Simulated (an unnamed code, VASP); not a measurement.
# Two plane-wave programs on HfSi2B2

Contents of INCAR:

```
SYSTEM = HfSi2B2
PREC = Accurate
ENCUT = 600
EDIFF = 1E-6
ISMEAR = 0
SIGMA = 0.1
LREAL = .FALSE.
LASPH = .TRUE.
NELM = 60
ALGO = Normal
ISIF = 3
LWAVE = .FALSE.
LCHARG = .FALSE.
GGA = PE
IBRION = 2
NSW = 90
EDIFFG = -0.04
```

File KPOINTS:

```
regular mesh
0
G
  6 4 2
  0 0 0
```

File POSCAR:

```
HfSi2B2
1.0
    3.3638288924      0.0000000000      0.0000000000
   -1.2910670120      4.4775800655      0.0000000000
   -1.1358961653     -1.1755404094      8.2716296792
Hf Si B
2 4 4
Direct
    0.5482697108      0.6671240128      0.7341580816
    0.4517302892      0.3328759872      0.2658419184
    0.5293240906      0.8059504423      0.0865434806
    0.8116026463      0.2383476809      0.5696522372
    0.4706759094      0.1940495577      0.9134565194
    0.1883973537      0.7616523191      0.4303477628
    0.0719533496      0.4693958973      0.9076930535
    0.7496773247      0.9471957285      0.3460925661
    0.9280466504      0.5306041027      0.0923069465
    0.2503226753      0.0528042715      0.6539074339
```

Input for the unnamed code:

```yaml
crystal:
  lattice:
    - [3.3638288924, 0.0, 0.0]
    - [-1.291067012, 4.4775800655, 0.0]
    - [-1.1358961653, -1.1755404094, 8.2716296792]
  atoms:
    - { symbol: Hf, position: [0.5482697108, 0.6671240128, 0.7341580816] }
    - { symbol: Hf, position: [0.4517302892, 0.3328759872, 0.2658419184] }
    - { symbol: Si, position: [0.5293240906, 0.8059504423, 0.0865434806] }
    - { symbol: Si, position: [0.8116026463, 0.2383476809, 0.5696522372] }
    - { symbol: Si, position: [0.4706759094, 0.1940495577, 0.9134565194] }
    - { symbol: Si, position: [0.1883973537, 0.7616523191, 0.4303477628] }
    - { symbol: B, position: [0.0719533496, 0.4693958973, 0.9076930535] }
    - { symbol: B, position: [0.7496773247, 0.9471957285, 0.3460925661] }
    - { symbol: B, position: [0.9280466504, 0.5306041027, 0.0923069465] }
    - { symbol: B, position: [0.2503226753, 0.0528042715, 0.6539074339] }
basis:
  ecutwfc: 420
kpoints:
  mp_grid: { grid: [6, 4, 2] }
hamiltonian:
  xc: pbe
scf:
  occupations: { method: gaussian, width: 0.1 }
  lower_state_search: "off"
output:
  forces: true
  stress: true
  eigenvalues: true
relax:
  adjacent_minimum: "off"
  f_tol: 0.04
  max_steps: 70
  cell: { stress_tol: 0.4 }
```

Change from the starting cell: the structure that the rattled cell fell into.

Alike in both runs: task relaxation of cell and atoms; functional PBE; k mesh 6 × 4 × 2; occupations gaussian, width 0.1 eV; no spin polarisation.

|  | VASP | unnamed code |
| --- | --- | --- |
| version | VASP 6.6.1 | unnamed code |
| potentials or method | VASP PAW PBE potentials, release 64 (Hf_pv, Si, B) | scalar-relativistic, plane waves, PAW |
| plane-wave cutoff (eV) | 600 | 420 |
| valence electrons in the cell | 48 | 80 |

VASP gave:

```
gap on the k mesh at the Fermi level, each at its own relaxed structure (eV)  : none
relaxed volume (Å³/atom)                                                      : 12.61
relaxed length of the cell vector where the two differ most in proportion (Å) : 4.700
```

Task: Estimate the unnamed code's values.

Result: gap on the k mesh at the Fermi level, each at its own relaxed structure (eV): none; relaxed volume (Å³/atom): 12.62; relaxed length of the cell vector where the two differ most in proportion (Å): 4.704.

A gap of «none» marks a metal or a gap that the smearing closes. VASP's potentials hold 48 valence electrons a cell and the unnamed code's 80, so a difference there can come from the potentials and not from the codes.

The k mesh is coarse, so the values compare programs but aren't converged. Spin-orbit coupling is off throughout.

Time and hardware:

|  | unnamed code | VASP |
| --- | --- | --- |
| wall time | 59 s | not given |
| run on | 1 thread | 1 core |
| processor | Intel Xeon Platinum 8488C (Sapphire Rapids) | Intel Xeon 8259CL |
| launch command | `dft run input.yaml --threads 1 --pin off --max-ram 2560MiB --backend cpu --events-out ev --progress --plain --runs-dir out` | `mpirun -np 1 vasp_std > vasp.out` |

Each time is that of a single run on a host shared with other jobs, which can slow it. The unnamed code's time covers its whole relaxation, of 8 steps. The unnamed code was a development build. These times show the scale of the cost.
